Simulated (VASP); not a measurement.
CO2, 6 atoms in the cell. The structure is tetragonal, space group I-42d (No. 122). Conventional cell: a = 4.003 Å, b = 4.003 Å, c = 6.044 Å, α = 90.00°, β = 90.00°, γ = 90.00°. Within 1.9 Å of C (site symmetry -4) lie 4 O at 1.42 Å. O (site symmetry 2) has 2 C at 1.42 Å within 1.9 Å. 

* Program: VASP 6.6.1
* Task: single point
* Functional: PBE
* Potentials or basis: VASP PAW PBE potentials, release 64 (C, O)
* Cutoff: 520 eV
* k mesh: 8 × 8 × 8
* Occupations: gaussian, width 0.01 eV
* Spin: no spin polarisation
* Dipole correction: no
* Further INCAR settings: ALGO = Normal; EDIFF = 1e-06; NBANDS = 25

Potentials or basis: VASP PAW PBE potentials, release 64 (C, O).

Launch:

```sh
$ cat potpaw_PBE.64/C/POTCAR potpaw_PBE.64/O/POTCAR > POTCAR
$ mpirun -np 1 vasp_std > vasp.out
```

Hardware: 1 thread of Intel(R) Xeon(R) 6975P-C (Granite Rapids), with other jobs on the host.

Question: Estimate the wall time of this run.

Answer: Run time: 26 s on 1 thread of Intel(R) Xeon(R) 6975P-C (Granite Rapids) (shared host), peak memory 0.2 GiB. Counts: scf iterations 13, k points 59.
